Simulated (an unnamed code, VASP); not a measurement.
**HC2 in VASP and in the unnamed code**

```
CELL_PARAMETERS angstrom
2.88608 0.00000 0.00000
-1.44304 2.49942 0.00000
0.00000 0.00000 4.03262
ATOMIC_POSITIONS crystal
H 0.00000 0.00000 0.00000
C 0.00000 0.00000 0.65816
C 0.00000 0.00000 0.34184
```

Alike in both runs: functional PBE; dispersion D3(BJ); k mesh 18 × 18 × 12; occupations gaussian, width 0.1 eV; no spin polarisation.

The unnamed code relaxed the structure, and its values are those at the end. VASP's run is a single point on that final structure, the one shown.

|  | VASP | unnamed code |
| --- | --- | --- |
| version | VASP 6.6.1 | unnamed code |
| potentials or method | VASP PAW PBE potentials, release 64 (H, C) | scalar-relativistic, plane waves, PAW |
| plane-wave cutoff (eV) | 600 | 420 |
| valence electrons in the cell | 9 | 9 |

|  | VASP | unnamed code | unnamed code less VASP |
| --- | --- | --- | --- |
| gap on the k mesh at the Fermi level (eV) | none | none | - |
| pressure (GPa) | -0.1 | 0.0 | +0.07 |
| rms of the force components (eV/Å) | 0.042 | 0.002 | -0.0400 |

A gap of «none» marks a metal or a gap that the smearing closes.

Run times:

- unnamed code: 94 s of wall time on 1 thread of an Intel Xeon at 2.5 GHz (Skylake/Cascade Lake), started by `dft run input.yaml --threads 1 --pin off --max-ram 2560MiB --backend cpu --events-out ev --progress --plain --runs-dir out`.

Each run was timed once on a shared host, so it is rough. The unnamed code's time covers its whole relaxation, of 9 steps. The unnamed code was a development build. These times show the scale of the cost.
